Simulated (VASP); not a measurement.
# TaNb2N3 (P-6m2) in VASP: single point with PBE

Aim: the single point of TaNb2N3 with PBE.

Program: VASP 6.6.1. These are calculated values, not measurements. Logs are shortened: lines on timing, memory, paths and dates and some standing lists are left out, and cuts for length are marked.

## Step 1: The cell of the first run

The structure is hexagonal, space group P-6m2 (No. 187). Conventional cell: a = 4.238 Å, b = 4.238 Å, c = 4.887 Å, α = 90.00°, β = 90.00°, γ = 120.00°. Within 3.2 Å of Ta (site symmetry -6m2) lie 5 N at 2.44 to 2.45 Å and 3 Nb at 2.45 Å. Within 3.2 Å of Nb (site symmetry -6m2) lie 2 Nb at 2.44 Å and 3 N at 2.45 Å and 3 Ta at 2.45 Å. Nb (site symmetry -6m2) has 2 Nb at 2.44 Å and 6 N at 2.45 Å within 3.2 Å. Within 3.2 Å of N (site symmetry -6m2) lie 2 Ta at 2.44 Å and 3 Nb at 2.45 Å and 3 N at 2.45 Å. Within 3.2 Å of N (site symmetry -6m2) lie 2 N at 2.44 Å and 3 Nb at 2.45 Å and 3 Ta at 2.45 Å. N (site symmetry -6m2) has 5 N at 2.44 to 2.45 Å and 3 Nb at 2.45 Å within 3.2 Å.

## Step 2: Single point, PBE

The input, POSCAR:

```
TaNb2N3
1.0
    4.2376376703      0.0000000000      0.0000000000
   -2.1188188352      3.6699018745      0.0000000000
    0.0000000000      0.0000000000      4.8871836172
Ta Nb N
1 2 3
Direct
    0.0000000000      0.0000000000      0.5000000000
    0.6666666667      0.3333333333      0.5000000000
    0.6666666667      0.3333333333      0.0000000000
    0.0000000000      0.0000000000      0.0000000000
    0.3333333333      0.6666666667      0.5000000000
    0.3333333333      0.6666666667      0.0000000000
```

The input, INCAR.step1:

```
PREC = Accurate
ENCUT = 520
EDIFF = 1E-6
ISMEAR = 0
SIGMA = 0.1
LREAL = False
LASPH = True
NELM = 60
ALGO = Normal
ISIF = 2
LWAVE = False
LCHARG = True
LMAXMIX = 4
GGA = PE
NBANDS = 35
```

The input, KPOINTS.step1:

```
Automatic mesh
0
Gamma
  12 12 8
```

The input, INCAR.step2:

```
PREC = Accurate
ENCUT = 520
EDIFF = 1E-6
ISMEAR = -5
SIGMA = 0.1
LREAL = False
LASPH = True
NELM = 60
ALGO = Normal
ISIF = 2
LWAVE = False
LCHARG = False
LMAXMIX = 4
GGA = PE
LORBIT = 11
NBANDS = 35
NEDOS = 2001
ICHARG = 11
```

The input, KPOINTS.step2:

```
Automatic mesh
0
Gamma
  18 18 12
```

Potentials or basis: VASP PAW PBE potentials, release 64 (Ta_pv, Nb_sv, N).

The run is started by

```sh
cat potpaw_PBE.64/Ta_pv/POTCAR potpaw_PBE.64/Nb_sv/POTCAR potpaw_PBE.64/N/POTCAR > POTCAR
cp INCAR.step1 INCAR
cp KPOINTS.step1 KPOINTS
mpirun -np 1 vasp_std > vasp.out
cp INCAR.step2 INCAR
cp KPOINTS.step2 KPOINTS
mpirun -np 1 vasp_std > vasp.out
```

OUTCAR:

```text
PREC = Accurate
   ENCUT = 520
   EDIFF = 1E-6
   ISMEAR = -5
   LREAL = False
   LASPH = True
   NELM = 60
   ISIF = 2
   GGA = PE
   LORBIT = 11
   ICHARG = 11

 ion  position               nearest neighbor table
   1  0.000  0.000  0.500-   4 2.44   4 2.44   5 2.45   2 2.45   2 2.45   5 2.45   2 2.45   5 2.45

   2  0.667  0.333  0.500-   3 2.44   3 2.44   1 2.45   1 2.45   1 2.45
   3  0.667  0.333  0.000-   2 2.44   2 2.44
   4  0.000  0.000  0.000-   1 2.44   1 2.44
   5  0.333  0.667  0.500-   1 2.45   1 2.45   1 2.45
   6  0.333  0.667  0.000-

  LATTYP: Found a hexagonal cell.
 ALAT       =     4.2376376703
 C/A-ratio  =     1.1532801994

  Lattice vectors:

 A1 = (   4.2376376703,   0.0000000000,   0.0000000000)
 A2 = (  -2.1188188352,   3.6699018745,   0.0000000000)
 A3 = (   0.0000000000,   0.0000000000,   4.8871836172)

Analysis of symmetry for initial positions (statically):
=====================================================================
 Subroutine PRICEL returns:
 Original cell was already a primitive cell.

 Routine SETGRP: Setting up the symmetry group for a
 hexagonal supercell.

 Subroutine GETGRP returns: Found 12 space group operations
 (whereof 12 operations were pure point group operations)
 out of a pool of 24 trial point group operations.

The static configuration has the point symmetry D_3h.

Analysis of symmetry for dynamics (positions and initial velocities):
=====================================================================
 Subroutine PRICEL returns:
 Original cell was already a primitive cell.

 Routine SETGRP: Setting up the symmetry group for a
 hexagonal supercell.

 Subroutine GETGRP returns: Found 12 space group operations
 (whereof 12 operations were pure point group operations)
 out of a pool of 24 trial point group operations.

The dynamic configuration has the point symmetry D_3h.

 Subroutine INISYM returns: Found 12 space group operations
 (whereof 12 operations are pure point group operations),
 and found     1 'primitive' translations

----------------------------------------------------------------------------------------

                                     Primitive cell

  volume of cell :      76.0041

  direct lattice vectors                    reciprocal lattice vectors
[... 109 lines left out ...]
   NUPDOWN=      -1.0000    fix difference up-down
   EMIN   =  10.00;   EMAX   =-10.00  energy-range for DOS
   EFERMI =   0.00;   METHOD = LEGACY
   ISMEAR =    -5;   SIGMA  =   0.10  broadening in eV -4-tet -1-fermi 0-gaus
   EFERMI_NEDOS =   21; number of points for ismear=-14 and -15
   IALGO  =     38    algorithm
   IMIX   =      4    mixing-type and parameters
     AMIX     =   0.40;   BMIX     =  1.00
     AMIX_MAG =   1.60;   BMIX_MAG =  1.00
  volume/ion in A,a.u.               =      12.67        85.48
  Fermi-wavevector in a.u.,A,eV,Ry     =   1.442548  2.726021 28.312976  2.080945
  Thomas-Fermi vector in A             =   2.561056
   LORBIT       =     11    0 simple, 1 ext, 2 COOP (PROOUT), +10 PAW based schemes
   GGA     = PE    functional components
   LHFCALC =     F    Hartree Fock is set to
   AEXX    =    0.0000 exact exchange contribution
   IVDW    =     0    specifies the selected vdW correction
   LEPSILON=     F    determine dielectric tensor
   LRPA    =     F    only Hartree local field effects (RPA)
 non-spin polarized calculation
 Fermi weights with tetrahedron method with Bloechl corrections
  energy-cutoff  :      520.00
  volume of cell :       76.00
 maximum number of plane-waves:      2070
 NGX is ok and might be reduce to    32

 number of electron      52.0000000 magnetization

 Free energy of the ion-electron system (eV)
  ---------------------------------------------------
  ext. energy  EPLUGINS =         0.00000000
  ---------------------------------------------------
  free energy    TOTEN  =       -48.67546636 eV

  energy without entropy =      -48.67546636  energy(sigma->0) =      -48.67546636

 E-fermi :   8.2900     XC(G=0): -12.3828

 val. band max:        8.3635167015   @ k =   0.2778   0.2222   0.5000
 cond. band min:       8.2380023842   @ k =   0.2778   0.0556   0.3333
 fundamental gap:     -0.1255143173
 Fermi energy:         8.2900458192

 k-point     1 :       0.0000    0.0000    0.0000
  band No.  band energies     occupation
      1     -46.8137      2.00000
      2     -45.7742      2.00000
      3     -26.8740      2.00000
      4     -26.8740      2.00000
      5     -26.5998      2.00000
      6     -24.1189      2.00000
[... 901 lines left out ...]
     34      12.9036      0.00000
     35      13.3155      0.00000

 [... further k-points ...]

------------------------ aborting loop because EDIFF is reached ----------------------------------------

  FORCE on cell =-STRESS in cart. coord.  units (eV):
  Direction    XX          YY          ZZ          XY          YZ          ZX
  --------------------------------------------------------------------------------------
  -------------------------------------------------------------------------------------
  Total       -0.5431931     -0.5431931      0.7043273      0.0000000      0.0000000      0.0000000
  in kB      -11.4505918    -11.4505918     14.8473236      0.0000000      0.0000000      0.0000000
  external PRESSURE =      -2.6846200 kB  Pullay stress =       0.0000000 kB

 VOLUME and BASIS-vectors are now :
 -----------------------------------------------------------------------------
  energy-cutoff  :      520.00
  volume of cell :       76.00
      direct lattice vectors                 reciprocal lattice vectors
     4.237637670  0.000000000  0.000000000     0.235980534  0.136243425  0.000000000
    -2.118818835  3.669901874  0.000000000     0.000000000  0.272486850  0.000000000
     0.000000000  0.000000000  4.887183617     0.000000000  0.000000000  0.204616826

 POSITION                                       TOTAL-FORCE (eV/Angst)
 -----------------------------------------------------------------------------------
      0.00000      0.00000      2.44359        -0.000000     -0.000000      0.000000
      2.11882      1.22330      2.44359        -0.000000     -0.000000      0.000000
      2.11882      1.22330      0.00000         0.000000     -0.000000      0.000000
      0.00000      0.00000      0.00000        -0.000000     -0.000000      0.000000
     -0.00000      2.44660      2.44359        -0.000000     -0.000000      0.000000
     -0.00000      2.44660      0.00000        -0.000000      0.000000      0.000000
 -----------------------------------------------------------------------------------
    total drift:                               -0.004898      0.002828     -0.000000

  FREE ENERGIE OF THE ION-ELECTRON SYSTEM (eV)
  ---------------------------------------------------
  free  energy   TOTEN  =       -48.6754663592 eV

  energy  without entropy=      -48.6754663592  energy(sigma->0) =      -48.67546636

 total charge

# of ion       s       p       d       tot
------------------------------------------
    1        0.325   6.136   2.501   8.962
    2        2.218   6.000   3.133  11.352
    3        2.184   5.987   2.444  10.615
    4        1.290   2.210   0.000   3.499
    5        1.312   2.161   0.000   3.473
    6        1.336   2.090   0.000   3.426
--------------------------------------------------
tot          8.666  24.583   8.078  41.327
```

OUTCAR.step1:

```text
PREC = Accurate
   ENCUT = 520
   EDIFF = 1E-6
   ISMEAR = 0
   LREAL = False
[... 1151 lines left out ...]
      2.11882      1.22330      0.00000         0.000000     -0.000000      0.000000
      0.00000      0.00000      0.00000         0.000000     -0.000000      0.000000
     -0.00000      2.44660      2.44359         0.000000      0.000000      0.000000
     -0.00000      2.44660      0.00000        -0.000000      0.000000      0.000000
 -----------------------------------------------------------------------------------
    total drift:                               -0.000002      0.000001     -0.000000

  FREE ENERGIE OF THE ION-ELECTRON SYSTEM (eV)
  ---------------------------------------------------
  free  energy   TOTEN  =       -48.7087594058 eV

  energy  without entropy=      -48.6866616335  energy(sigma->0) =      -48.69771052
```

OSZICAR.step1:

```text
N       E                     dE             d eps       ncg     rms          rms(c)
DAV:   1     0.568049393496E+03    0.56805E+03   -0.28616E+04  6650   0.155E+03
DAV:   2    -0.180654259552E+01   -0.56986E+03   -0.54908E+03  7694   0.560E+02
DAV:   3    -0.518067284636E+02   -0.50000E+02   -0.48081E+02 11460   0.131E+02
DAV:   4    -0.544602574415E+02   -0.26535E+01   -0.26089E+01 10820   0.258E+01
DAV:   5    -0.545638288694E+02   -0.10357E+00   -0.10330E+00 10721   0.520E+00    0.231E+01
DAV:   6    -0.580629089664E+02   -0.34991E+01   -0.11800E+02 10032   0.396E+01    0.209E+01
DAV:   7    -0.490799953323E+02    0.89829E+01   -0.36133E+01  9626   0.228E+01    0.930E+00
DAV:   8    -0.487771376969E+02    0.30286E+00   -0.50105E+00  9824   0.114E+01    0.637E+00
DAV:   9    -0.487716295077E+02    0.55082E-02   -0.15091E+00 10452   0.585E+00    0.225E+00
DAV:  10    -0.487120206609E+02    0.59609E-01   -0.34704E-01 10499   0.286E+00    0.998E-01
DAV:  11    -0.487082855954E+02    0.37351E-02   -0.58318E-02 10470   0.109E+00    0.606E-01
DAV:  12    -0.487097149029E+02   -0.14293E-02   -0.16857E-02  9822   0.729E-01    0.320E-01
DAV:  13    -0.487089084696E+02    0.80643E-03   -0.43855E-03 10148   0.426E-01    0.121E-01
DAV:  14    -0.487087585718E+02    0.14990E-03   -0.10558E-03  8462   0.176E-01    0.307E-02
DAV:  15    -0.487087591498E+02   -0.57793E-06   -0.15452E-04 10996   0.786E-02    0.250E-02
DAV:  16    -0.487087588560E+02    0.29377E-06   -0.21217E-05  8324   0.222E-02    0.987E-03
DAV:  17    -0.487087594058E+02   -0.54982E-06   -0.25258E-06  5203   0.112E-02
   1 F= -.48708759E+02 E0= -.48697711E+02  d E =-.220978E-01
```

Run time: 4.2 min. Hardware: 1 thread of Intel Xeon 6975P-C (Granite Rapids), shared host; peak memory 0.65 GiB.

Results:

- Valence electrons inside the program's atomic spheres: Ta 8.96; Nb 11.35, 10.62; N 3.50, 3.47, 3.43

Caveat: spin-orbit coupling is left out, which moves the levels of the heavy elements.
